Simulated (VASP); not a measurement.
# CoO (Pm-3m) in VASP: a series of runs

The runs below take CoO through single point, with LDA+U.

All numbers are computed with VASP 6.6.1; they aren't measurements. Logs are shortened: lines on timing, memory, paths and dates and some standing lists are left out, and cuts for length are marked.

## Step 1: The cell of the first run

It takes space group Pm-3m (No. 221, cubic). The conventional cell has a = 2.571 Å, b = 2.571 Å, c = 2.571 Å, α = 90.00°, β = 90.00°, γ = 90.00°. Within 2.9 Å of Co (site symmetry m-3m) lie 8 O at 2.23 Å and 6 Co at 2.57 Å. O (site symmetry m-3m) has 8 Co at 2.23 Å and 6 O at 2.57 Å within 2.9 Å.

## Step 2: Single point, LDA+U, collinear spin, ferromagnetic start

INCAR reads:

```
  PREC = Accurate
  ENCUT = 600
  EDIFF = 1E-6
  ISMEAR = 0
  SIGMA = 0.05
  LREAL = F
  LASPH = T
  NELM = 200
  ALGO = Normal
  ISIF = 2
  LWAVE = F
  LCHARG = F
  ISPIN = 2
  MAGMOM = 3 3 0 0
  LORBIT = 11
  LMAXMIX = 4
  LDAU = T
  LDAUTYPE = 2
  LDAUL = 2 -1
  LDAUU = 1 0
  LDAUJ = 0 0
  LDAUPRINT = 1
  NBANDS = 27
  GGA_COMPAT = F
```

KPOINTS reads:

```
Automatic mesh
0
Gamma
  7 7 7
```

POSCAR reads:

```
CoO
1.0
    2.5705263100      0.0000000000      2.5705263100
    0.0000000000      2.5705263100      2.5705263100
    0.0000000000      0.0000000000      5.1410526200
Co O
2 2
Direct
    0.0000000000      0.0000000000      0.0000000000
    0.0000000000      0.0000000000      0.5000000000
    0.5000000000      0.5000000000      0.7500000000
    0.5000000000      0.5000000000      0.2500000000
```

Potentials or basis: VASP PAW LDA potentials, release 64 (Co, O).

On the command line:

```
> cat potpaw_LDA.64/Co/POTCAR potpaw_LDA.64/O/POTCAR > POTCAR
> mpirun -np 1 vasp_std > vasp.out
```

OUTCAR:

```text
PREC = Accurate
   ENCUT = 600
   EDIFF = 1E-6
   ISMEAR = 0
   LREAL = F
   LASPH = T
   NELM = 200
   ISIF = 2
   ISPIN = 2
   LORBIT = 11

 ion  position               nearest neighbor table
   1  0.000  0.000  0.000-   3 2.23   4 2.23   3 2.23   4 2.23   3 2.23   4 2.23   3 2.23   4 2.23
                             2 2.57   2 2.57   2 2.57   2 2.57   2 2.57   2 2.57
   2  0.000  0.000  0.500-   4 2.23   3 2.23   3 2.23   4 2.23   3 2.23   4 2.23   4 2.23   3 2.23
                             1 2.57   1 2.57   1 2.57   1 2.57   1 2.57   1 2.57
   3  0.500  0.500  0.750-   2 2.23   1 2.23   1 2.23   2 2.23   1 2.23   2 2.23   2 2.23   1 2.23

   4  0.500  0.500  0.250-   1 2.23   2 2.23   1 2.23   2 2.23   1 2.23   2 2.23   1 2.23   2 2.23

  LATTYP: Found a face centered cubic cell.
 ALAT       =     5.1410526200

  Lattice vectors:

 A1 = (   2.5705263100,  -2.5705263100,   0.0000000000)
 A2 = (   2.5705263100,   0.0000000000,   2.5705263100)
 A3 = (   0.0000000000,  -2.5705263100,   2.5705263100)

Analysis of symmetry for initial positions (statically):
=====================================================================
 Subroutine PRICEL returns following result:

  LATTYP: Found a simple cubic cell.
 ALAT       =     2.5705263100
[... 12 lines left out ...]
 Subroutine GETGRP returns: Found 48 space group operations
 (whereof 48 operations were pure point group operations)
 out of a pool of 48 trial point group operations.

The static configuration has the point symmetry O_h .

Analysis of symmetry for dynamics (positions and initial velocities):
=====================================================================
 Subroutine PRICEL returns following result:

  LATTYP: Found a simple cubic cell.
 ALAT       =     2.5705263100
[... 12 lines left out ...]
 Subroutine GETGRP returns: Found 48 space group operations
 (whereof 48 operations were pure point group operations)
 out of a pool of 48 trial point group operations.

The dynamic configuration has the point symmetry O_h .

Analysis of structural, dynamic, and magnetic symmetry:
=====================================================================
 Subroutine PRICEL returns following result:

  LATTYP: Found a simple cubic cell.
 ALAT       =     2.5705263100
[... 12 lines left out ...]
 Subroutine GETGRP returns: Found 48 space group operations
 (whereof 48 operations were pure point group operations)
 out of a pool of 48 trial point group operations.

The overall configuration has the point symmetry O_h .

[... 198 lines left out ...]
  o =  0.9878  v =  0.0000 -0.1200  0.0000 -0.9928 -0.0000  0.0000  0.0000  0.0000  0.0000  0.0000      0.0000  0.0000  0.0000  0.0000  0.0000  0.0000  0.0000  0.0000  0.0000  0.0000
  o =  0.9878  v =  0.0000 -0.9928  0.0000  0.1200 -0.0000  0.0000  0.0000  0.0000  0.0000  0.0000      0.0000  0.0000  0.0000  0.0000  0.0000  0.0000  0.0000  0.0000  0.0000  0.0000
  o =  0.9878  v =  1.0000  0.0000  0.0000  0.0000  0.0000  0.0000  0.0000  0.0000  0.0000  0.0000      0.0000  0.0000  0.0000  0.0000  0.0000  0.0000  0.0000  0.0000  0.0000  0.0000

 number of electron      30.0000000 magnetization       5.9998644

 Free energy of the ion-electron system (eV)
  ---------------------------------------------------
  ext. energy  EPLUGINS =         0.00000000
  ---------------------------------------------------
  free energy    TOTEN  =       -27.04734849 eV

  energy without entropy =      -27.04173839  energy(sigma->0) =      -27.04454344

 E-fermi :   9.0498     XC(G=0): -13.7524

 val. band max:        9.0090048357   @ k =   0.2857   0.2857   0.0000
 cond. band min:       9.0528234282   @ k =   0.4286   0.4286   0.2857
 fundamental gap:      0.0438185925
 Fermi energy:         9.0497765659

 spin component 1

 k-point     1 :       0.0000    0.0000    0.0000
  band No.  band energies     occupation
      1     -11.4127      1.00000
      2      -8.0765      1.00000
      3       1.2312      1.00000
      4       1.2312      1.00000
      5       1.2312      1.00000
      6       4.2987      1.00000
[... 589 lines left out ...]
     26      26.4575      0.00000
     27      29.9712      0.00000
 Fermi energy:         9.0497765659

 spin component 2

 k-point     1 :       0.0000    0.0000    0.0000
  band No.  band energies     occupation
      1     -10.7403      1.00000
      2      -7.2617      1.00000
      3       2.5753      1.00000
      4       2.5753      1.00000
      5       2.5753      1.00000
      6       6.2623      1.00000
[... 589 lines left out ...]
     26      27.4037      0.00000
     27      30.6860      0.00000

------------------------ aborting loop because EDIFF is reached ----------------------------------------

  FORCE on cell =-STRESS in cart. coord.  units (eV):
  Direction    XX          YY          ZZ          XY          YZ          ZX
  --------------------------------------------------------------------------------------
  -------------------------------------------------------------------------------------
  Total       -1.9583264     -1.9583264     -1.9583264      0.0000000      0.0000000     -0.0000000
  in kB      -92.3633121    -92.3633121    -92.3633121      0.0000000      0.0000000     -0.0000000
  external PRESSURE =     -92.3633121 kB  Pullay stress =       0.0000000 kB

 VOLUME and BASIS-vectors are now :
 -----------------------------------------------------------------------------
  energy-cutoff  :      600.00
  volume of cell :       33.97
      direct lattice vectors                 reciprocal lattice vectors
     2.570526310  0.000000000  2.570526310     0.389025390  0.000000000  0.000000000
     0.000000000  2.570526310  2.570526310     0.000000000  0.389025390  0.000000000
     0.000000000  0.000000000  5.141052620    -0.194512695 -0.194512695  0.194512695

 POSITION                                       TOTAL-FORCE (eV/Angst)
 -----------------------------------------------------------------------------------
      0.00000      0.00000      0.00000        -0.000000      0.000000     -0.000000
      0.00000      0.00000      2.57053        -0.000000      0.000000     -0.000000
      1.28526      1.28526      6.42632         0.000000     -0.000000     -0.000000
      1.28526      1.28526      3.85579         0.000000     -0.000000      0.000000
 -----------------------------------------------------------------------------------
    total drift:                                0.000000      0.000000      0.000000

  FREE ENERGIE OF THE ION-ELECTRON SYSTEM (eV)
  ---------------------------------------------------
  free  energy   TOTEN  =       -27.0473484914 eV

  energy  without entropy=      -27.0417383937  energy(sigma->0) =      -27.04454344

 total charge

# of ion       s       p       d       tot
------------------------------------------
    1        0.314   0.390   7.221   7.925
    2        0.314   0.390   7.221   7.925
    3        1.564   3.354   0.000   4.918
    4        1.564   3.354   0.000   4.918
--------------------------------------------------
tot          3.756   7.488  14.441  25.686

 magnetization (x)

# of ion       s       p       d       tot
------------------------------------------
    1       -0.001   0.006   2.486   2.491
    2       -0.001   0.006   2.486   2.491
    3        0.021   0.426   0.000   0.447
    4        0.021   0.426   0.000   0.447
--------------------------------------------------
tot          0.040   0.865   4.971   5.877
```

It took 1.9 min on 1 thread of Intel Xeon 8481C, shared host; peak memory 0.18 GiB.

Results:

```yaml
Free_energy: -27.0473 eV
Pressure: -9.2 GPa
Band_gap_on_the_k_mesh: zero (filled and empty bands overlap)
Net_moment: 6.00 μB per cell
Site_moments: Co +2.49; O +0.45 μB
Valence_electrons_inside_the_program's_atomic_spheres: Co 7.92; O 4.92
```

Eigenvalues of the final occupation matrices:
| site | spin | trace | eigenvalues |
| --- | --- | --- | --- |
| site 1 d | 1 | 4.87 | 0.95 0.95 0.99 0.99 0.99 |
| site 1 d | 2 | 2.38 | 0.34 0.34 0.34 0.68 0.68 |
| site 2 d | 1 | 4.87 | 0.95 0.95 0.99 0.99 0.99 |
| site 2 d | 2 | 2.38 | 0.34 0.34 0.34 0.68 0.68 |

Caveat: the cell stands under tension.

## Step 3: Single point, LDA+U, collinear spin, ferromagnetic start

INCAR reads:

```
SYSTEM = CoO
PREC     = Accurate       ! precision mode
ENCUT    = 600            ! plane-wave cutoff, eV
EDIFF    = 1E-6           ! SCF threshold, eV
ISMEAR   = 0              ! smearing method
SIGMA    = 0.05           ! smearing width, eV
LREAL    = .False.        ! projectors in reciprocal space
LASPH    = .True.         ! aspherical terms in the spheres
NELM     = 200            ! most SCF steps
ALGO     = Normal         ! electronic algorithm
ISIF     = 2              ! what is computed and relaxed
LWAVE    = .False.        ! write WAVECAR
LCHARG   = .False.        ! write CHGCAR
ISPIN    = 2              ! spin polarisation
MAGMOM   = 3 3 0 0        ! initial moments
LORBIT   = 11             ! projections on sites
LMAXMIX  = 4              ! l up to which the mixer works
LDAU     = .True.         ! DFT+U
LDAUTYPE = 2            
LDAUL    = 2 -1           ! shell
LDAUU    = 1 0            ! U, eV
LDAUJ    = 0 0          
LDAUPRINT= 1            
NBANDS   = 27             ! bands
GGA_COMPAT= .False.
```

KPOINTS reads:

```
regular mesh
0
Gamma
  7 7 7
  0 0 0
```

POSCAR is that of step 2.

Potentials or basis: VASP PAW LDA potentials, release 64 (Co, O).

On the command line:

```
> cat potpaw_LDA.64/Co/POTCAR potpaw_LDA.64/O/POTCAR > POTCAR
> mpirun -np 1 vasp_std > vasp.out
```

OUTCAR:

```text
SYSTEM = CoO
   PREC = Accurate
   ENCUT = 600
   EDIFF = 1E-6
   ISMEAR = 0
   LREAL = .False.
   LASPH = .True.
   NELM = 200
   ISIF = 2
   ISPIN = 2
   LORBIT = 11

 ion  position               nearest neighbor table
   1  0.000  0.000  0.000-   3 2.23   4 2.23   3 2.23   4 2.23   3 2.23   4 2.23   3 2.23   4 2.23
                             2 2.57   2 2.57   2 2.57   2 2.57   2 2.57   2 2.57
   2  0.000  0.000  0.500-   4 2.23   3 2.23   3 2.23   4 2.23   3 2.23   4 2.23   4 2.23   3 2.23
                             1 2.57   1 2.57   1 2.57   1 2.57   1 2.57   1 2.57
   3  0.500  0.500  0.750-   2 2.23   1 2.23   1 2.23   2 2.23   1 2.23   2 2.23   2 2.23   1 2.23

   4  0.500  0.500  0.250-   1 2.23   2 2.23   1 2.23   2 2.23   1 2.23   2 2.23   1 2.23   2 2.23

  LATTYP: Found a face centered cubic cell.
 ALAT       =     5.1410526200

  Lattice vectors:

 A1 = (   2.5705263100,  -2.5705263100,   0.0000000000)
 A2 = (   2.5705263100,   0.0000000000,   2.5705263100)
 A3 = (   0.0000000000,  -2.5705263100,   2.5705263100)

Analysis of symmetry for initial positions (statically):
=====================================================================
 Subroutine PRICEL returns following result:
[... 1498 lines left out ...]
  -------------------------------------------------------------------------------------
  Total       -1.9583264     -1.9583264     -1.9583264      0.0000000      0.0000000     -0.0000000
  in kB      -92.3633121    -92.3633121    -92.3633121      0.0000000      0.0000000     -0.0000000
  external PRESSURE =     -92.3633121 kB  Pullay stress =       0.0000000 kB

 VOLUME and BASIS-vectors are now :
 -----------------------------------------------------------------------------
  energy-cutoff  :      600.00
  volume of cell :       33.97
      direct lattice vectors                 reciprocal lattice vectors
     2.570526310  0.000000000  2.570526310     0.389025390  0.000000000  0.000000000
     0.000000000  2.570526310  2.570526310     0.000000000  0.389025390  0.000000000
     0.000000000  0.000000000  5.141052620    -0.194512695 -0.194512695  0.194512695

 POSITION                                       TOTAL-FORCE (eV/Angst)
 -----------------------------------------------------------------------------------
      0.00000      0.00000      0.00000        -0.000000      0.000000     -0.000000
      0.00000      0.00000      2.57053        -0.000000      0.000000     -0.000000
      1.28526      1.28526      6.42632         0.000000     -0.000000     -0.000000
      1.28526      1.28526      3.85579         0.000000     -0.000000      0.000000
 -----------------------------------------------------------------------------------
    total drift:                                0.000000      0.000000      0.000000

  FREE ENERGIE OF THE ION-ELECTRON SYSTEM (eV)
  ---------------------------------------------------
  free  energy   TOTEN  =       -27.0473484914 eV

  energy  without entropy=      -27.0417383937  energy(sigma->0) =      -27.04454344

 total charge

# of ion       s       p       d       tot
------------------------------------------
    1        0.314   0.390   7.221   7.925
    2        0.314   0.390   7.221   7.925
    3        1.564   3.354   0.000   4.918
    4        1.564   3.354   0.000   4.918
--------------------------------------------------
tot          3.756   7.488  14.441  25.686

 magnetization (x)

# of ion       s       p       d       tot
------------------------------------------
    1       -0.001   0.006   2.486   2.491
    2       -0.001   0.006   2.486   2.491
    3        0.021   0.426   0.000   0.447
    4        0.021   0.426   0.000   0.447
--------------------------------------------------
tot          0.040   0.865   4.971   5.877
```

stdout:

```text
POSCAR found type information on POSCAR CoO
 POSCAR found :  2 types and       4 ions
 scaLAPACK will be used
 LDA part: xc-table for (Slater(with rela. corr.)+CA(PZ))
 , standard interpolation
 POSCAR, INCAR and KPOINTS ok, starting setup
 FFT: planning ... GRIDC
 FFT: planning ... GRID_SOFT
 FFT: planning ... GRID
 WAVECAR not read
 entering main loop
```

Wall time 99 s (1 thread of Intel Xeon (Emerald Rapids), shared host); peak memory 0.19 GiB.

Results:

| Item | Value |
| --- | --- |
| Free energy | -27.0473 eV |
| Pressure | -9.2 GPa |
| Band gap on the k mesh | zero (filled and empty bands overlap) |
| Net moment | 6.00 μB per cell |
| Site moments | Co +2.49; O +0.45 μB |
| Valence electrons inside the program's atomic spheres | Co 7.92; O 4.92 |

Eigenvalues of the final occupation matrices:
| site | spin | trace | eigenvalues |
| --- | --- | --- | --- |
| site 1 d | 1 | 4.87 | 0.95 0.95 0.99 0.99 0.99 |
| site 1 d | 2 | 2.38 | 0.34 0.34 0.34 0.68 0.68 |
| site 2 d | 1 | 4.87 | 0.95 0.95 0.99 0.99 0.99 |
| site 2 d | 2 | 2.38 | 0.34 0.34 0.34 0.68 0.68 |

Caveat: the cell stands under tension. The state reached can hang on the start; a lower one may exist.

## Step 4: Single point, LDA+U, collinear spin, antiferromagnetic start

INCAR reads:

```
SYSTEM = CoO
PREC = Accurate
ENCUT = 600
EDIFF = 1E-6
ISMEAR = 0
SIGMA = 0.05
LREAL = .False.
LASPH = .True.
NELM = 200
ALGO = Normal
ISIF = 2
LWAVE = .False.
LCHARG = .False.
ISPIN = 2
MAGMOM = 2.32 -2.32 0 0
LORBIT = 11
LMAXMIX = 4
LDAU = .True.
LDAUTYPE = 2
LDAUL = 2 -1
LDAUU = 1 0
LDAUJ = 0 0
LDAUPRINT = 1
GGA = CA
NBANDS = 27
GGA_COMPAT = .False.
```

KPOINTS is that of step 3.

POSCAR is that of step 3.

On the command line:

```
> cat potpaw_LDA.64/Co/POTCAR potpaw_LDA.64/O/POTCAR > POTCAR
> mpirun -np 1 vasp_std > vasp.out
```

Wall time 62 s (1 thread of Intel Xeon (Emerald Rapids), shared host); peak memory 0.19 GiB.

It converged, with:

- Free energy: -27.3061 eV
- Pressure: -10.3 GPa
- Band gap on the k mesh: 0.56 eV
- Net moment: 0.00 μB per cell
- Site moments: Co +2.35, -2.35; O +0.00 μB
- Valence electrons inside the program's atomic spheres: Co 7.94; O 4.91

Levels at points of the mesh, in eV from the valence-band top:
Spin up:
```
           k point  band 11  band 12  band 13  band 14  band 15  band 16  band 17  band 18  band 19  band 20
(0.00, 0.00, 0.00)    -1.39    -1.39    -1.39     0.00     0.00     1.70     1.99     1.99     1.99     7.24
```
Spin down:
```csv
k point,band 11,band 12,band 13,band 14,band 15,band 16,band 17,band 18,band 19,band 20
"(0.00, 0.00, 0.00)",-1.39,-1.39,-1.39,0.00,0.00,1.70,1.99,1.99,1.99,7.24
```

Eigenvalues of the final occupation matrices:
```csv
site,spin,trace,eigenvalues
site 1 d,1,4.80,0.95 0.95 0.97 0.97 0.97
site 1 d,2,2.47,0.22 0.22 0.22 0.91 0.91
site 2 d,1,2.47,0.22 0.22 0.22 0.91 0.91
site 2 d,2,4.80,0.95 0.95 0.97 0.97 0.97
```

Caveat: the cell stands under tension; an odd mesh through Γ misses points on the zone boundary, where band edges can lie. The state reached can hang on the start; a lower one may exist.

The gap in the log of VASP goes by the Fermi energy; the results here count the filled bands.